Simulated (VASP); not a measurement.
Set up this calculation in VASP 6.6.1, as the native input.

| Quantity | Value |
| --- | --- |
| Task | single point |
| Functional | r2SCAN |
| Potentials or basis | VASP PAW PBE potentials, release 64 (Pt, K_sv) |
| Cutoff | 520 eV |
| k mesh | 10 × 10 × 5 |
| Occupations | fermi-dirac, width 0.05 eV |
| Spin | no spin polarisation |
| Dipole correction | no |
| Further INCAR settings | ALGO = Normal; EDIFF = 1e-07; NBANDS = 16 |

Crystal: KPt.

```
CELL_PARAMETERS angstrom
2.78526 0.00000 0.00000
-1.39263 2.41210 0.00000
0.00000 0.00000 5.02089
ATOMIC_POSITIONS crystal
Pt 0.66667 0.33333 0.00000
K 0.00000 0.00000 0.50000
```

One way to write it, as run:

POSCAR

```
KPt
1.0
    2.7852561299      0.0000000000      0.0000000000
   -1.3926280650      2.4121025646      0.0000000000
    0.0000000000      0.0000000000      5.0208927616
Pt K
1 1
Direct
    0.6666666667      0.3333333333      0.0000000000
    0.0000000000      0.0000000000      0.5000000000
```

INCAR.step1

```
PREC     = Accurate       # precision mode
ENCUT    = 520            # plane-wave cutoff, eV
ISMEAR   = -1             # smearing method
SIGMA    = 0.05           # smearing width, eV
LREAL    = False          # projectors in reciprocal space
LASPH    = True           # aspherical terms in the spheres
NELM     = 80             # most SCF steps
NBANDS   = 16             # bands
GGA      = PE             # functional
ALGO     = Normal         # electronic algorithm
EDIFF    = 1E-4           # SCF threshold, eV
LWAVE    = True           # write WAVECAR
LCHARG   = False          # write CHGCAR
```

INCAR.step2

```
PREC     = Accurate       # precision mode
ENCUT    = 520            # plane-wave cutoff, eV
EDIFF    = 1E-7           # SCF threshold, eV
ISMEAR   = -1             # smearing method
SIGMA    = 0.05           # smearing width, eV
LREAL    = False          # projectors in reciprocal space
LASPH    = True           # aspherical terms in the spheres
NELM     = 80             # most SCF steps
ALGO     = Normal         # electronic algorithm
ISIF     = 2              # what is computed and relaxed
LWAVE    = False          # write WAVECAR
LCHARG   = True           # write CHGCAR
METAGGA  = R2SCAN         # meta-GGA
LMIXTAU  = True         
LELF     = True           # ELF
LVHAR    = True         
NBANDS   = 16             # bands
ISTART   = 1
```

KPOINTS

```
regular mesh
0
Gamma
  10 10 5
```

Potentials or basis: VASP PAW PBE potentials, release 64 (Pt, K_sv).

Run with:

```bash
$ cat potpaw_PBE.64/Pt/POTCAR potpaw_PBE.64/K_sv/POTCAR > POTCAR
$ cp INCAR.step1 INCAR
$ mpirun -np 1 vasp_std > vasp.out
$ cp INCAR.step2 INCAR
$ mpirun -np 1 vasp_std > vasp.out
```

It gave:

```yaml
Pressure: 20.8 GPa
Band_gap_on_the_k_mesh: zero (an odd number of electrons rules out a gap without spin polarisation)
```

Caveat: the cell stands under pressure; the PAW data sets were made with another functional, which shifts forces and pressure a little; spin-orbit coupling is left out, which moves the levels of the heavy elements.

It took 87 s on 1 thread of Intel Xeon 6975P-C, with other jobs on the host, peak memory 0.19 GiB.
